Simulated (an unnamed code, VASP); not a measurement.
## One calculation of SnSe2, two programs

File POSCAR:

```
SnSe2
1.0
    3.8255260000      0.0000000000      0.0000000000
   -1.9127630000      3.3130030000      0.0000000000
    0.0000000000      0.0000000000      6.2315860000
Sn Se
1 2
Direct
    0.0000000000      0.0000000000      0.0000000000
    0.3333330000      0.6666670000      0.2529370000
    0.6666670000      0.3333330000      0.7470630000
```

File INCAR.step1:

```
ALGO = Normal
EDIFF = 1E-5
ENCUT = 550
GGA = PE
GGA_COMPAT = False
ISMEAR = 0
LASPH = True
LCHARG = False
LREAL = False
LWAVE = True
NBANDS = 20
NELM = 120
PREC = Accurate
SIGMA = 0.01
```

Contents of INCAR.step2:

```
ALGO = Normal
EDIFF = 1E-6
ENCUT = 550
GGA_COMPAT = False
ISIF = 2
ISMEAR = 0
ISTART = 1
LASPH = True
LCHARG = True
LELF = True
LMIXTAU = True
LREAL = False
LVHAR = True
LWAVE = False
METAGGA = R2SCAN
NBANDS = 20
NELM = 120
PREC = Accurate
SIGMA = 0.01
```

Contents of KPOINTS:

```
k-points
0
Gamma
  12 12 8
```

Input for the unnamed code:

```yaml
crystal:
  lattice:
    - [3.825526, 0.0, 0.0]
    - [-1.912763, 3.313003, 0.0]
    - [0.0, 0.0, 6.231586]
  atoms:
    - { symbol: Sn, position: [0.0, 0.0, 0.0] }
    - { symbol: Se, position: [0.333333, 0.666667, 0.252937] }
    - { symbol: Se, position: [0.666667, 0.333333, 0.747063] }
scf:
  occupations: { method: gaussian, width: 0.01 }
output:
  forces: true
  stress: true
  eigenvalues: true
hamiltonian:
  xc: r2scan
basis:
  ecutwfc: 500
kpoints:
  mp_grid: { grid: [12, 12, 8] }
  band_path:
    path:
      - [[0.0, 0.0, 0.0], [0.49999998, 2.0e-08, 0.0], [0.33333332, 0.33333337, 0.0], [0.0, 0.0, 0.0], [0.0, 0.0, 0.5], [0.49999998, 2.0e-08, 0.5], [0.33333332, 0.33333337, 0.5], [0.0, 0.0, 0.5]]
      - [[0.49999998, 2.0e-08, 0.5], [0.49999998, 2.0e-08, 0.0]]
      - [[0.33333332, 0.33333337, 0.5], [0.33333332, 0.33333337, 0.0]]
    npoints: 10
```

Alike in both runs: task single point; functional r2SCAN; k mesh 12 × 12 × 8; occupations gaussian, width 0.01 eV; no spin polarisation.

```csv
,VASP,unnamed code
version,VASP 6.6.1,unnamed code
potentials or method,"VASP PAW PBE potentials, release 64 (Sn_d, Se)","scalar-relativistic, plane waves, PAW"
plane-wave cutoff (eV),550,500
valence electrons in the cell,26,46
```

VASP gave:

| Item | Value |
| --- | --- |
| gap on the k mesh at the Fermi level (eV) | 0.96 |
| least direct gap on the mesh (eV) | 1.49 |
| pressure (GPa) | 0.9 |
| rms of the force components (eV/Å) | 0.009 |

Q: Estimate the unnamed code's values.

A: gap on the k mesh at the Fermi level (eV): 0.96; least direct gap on the mesh (eV): 1.49; pressure (GPa): 0.9; rms of the force components (eV/Å): 0.016.

VASP's potentials were made for PBE, not for r2SCAN. Atom by atom the forces differ by 0.006 eV/Å (rms over components). VASP's potentials hold 26 valence electrons a cell and the unnamed code's 46, so a difference there can come from the potentials and not from the codes. The unnamed code's warnings: structure snapped to symmetry.

Cost of the runs:

|  | unnamed code | VASP |
| --- | --- | --- |
| wall time | 5.5 s | not given |
| run on | 4 threads | 1 core |
| processor | Intel Xeon 6975P-C (Granite Rapids) | virtual AMD Turin |
| launch command | `dft run input.yaml --threads 4 --pin off --max-ram 10240MiB --backend cpu --events-out ev --progress --plain --runs-dir out` | `mpirun -np 1 vasp_std > vasp.out` |

Each run was timed once on a shared host, so it is rough. A run may also have computed things that aren't shown. The unnamed code was a development build. These times show the scale of the cost.
